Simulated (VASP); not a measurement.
**Sn4Se3S: single point with PBE**

Sn4Se3S:

```
Sn Se S
1.0
     6.04287    0.00000    0.00000
     0.00000    6.04287    0.00000
     0.00000    0.00000    6.04287
Sn Se S
4 3 1
Direct
  0.50000 0.50000 0.50000
  0.00000 0.50000 0.00000
  0.50000 0.00000 0.00000
  0.00000 0.00000 0.50000
  0.50000 0.00000 0.50000
  0.00000 0.50000 0.50000
  0.50000 0.50000 0.00000
  0.00000 0.00000 0.00000
```

```json
{"Program": "VASP 6.6.1", "Task": "single point", "Functional": "PBE", "Potentials or basis": "VASP PAW PBE potentials, release 64 (Sn_d, Se, S)", "Cutoff": "500 eV", "k mesh": "4 × 4 × 4", "Occupations": "gaussian, width 0.1 eV", "Spin": "no spin polarisation", "Dipole correction": "no", "Further INCAR settings": "ALGO = Normal; EDIFF = 1e-06; NBANDS = 50"}
```

```yaml
Pressure: -0.9 GPa
Band_gap_on_the_k_mesh: 0.38 eV
```

Levels at points of the mesh, in eV from the valence-band top:
```
           k point  band 38  band 39  band 40  band 41  band 42  band 43
(0.00, 0.00, 0.00)    -2.23    -2.23    -2.23     3.10     3.10     3.10
(0.50, 0.00, 0.00)    -1.69    -1.01    -0.86     1.46     1.48     1.92
(0.50, 0.50, 0.00)    -0.73    -0.64    -0.61     1.03     1.03     1.09
(0.50, 0.50, 0.50)     0.00     0.00     0.00     0.38     0.38     0.38
```

Run time: 2.5 min on 1 thread of Intel Xeon 8481C (shared host), peak memory 0.36 GiB.

Caveat: semilocal functionals underestimate gaps, and a narrow one can read as zero; spin-orbit coupling is left out, which moves the levels of the heavy elements. A k mesh can miss the band edges.
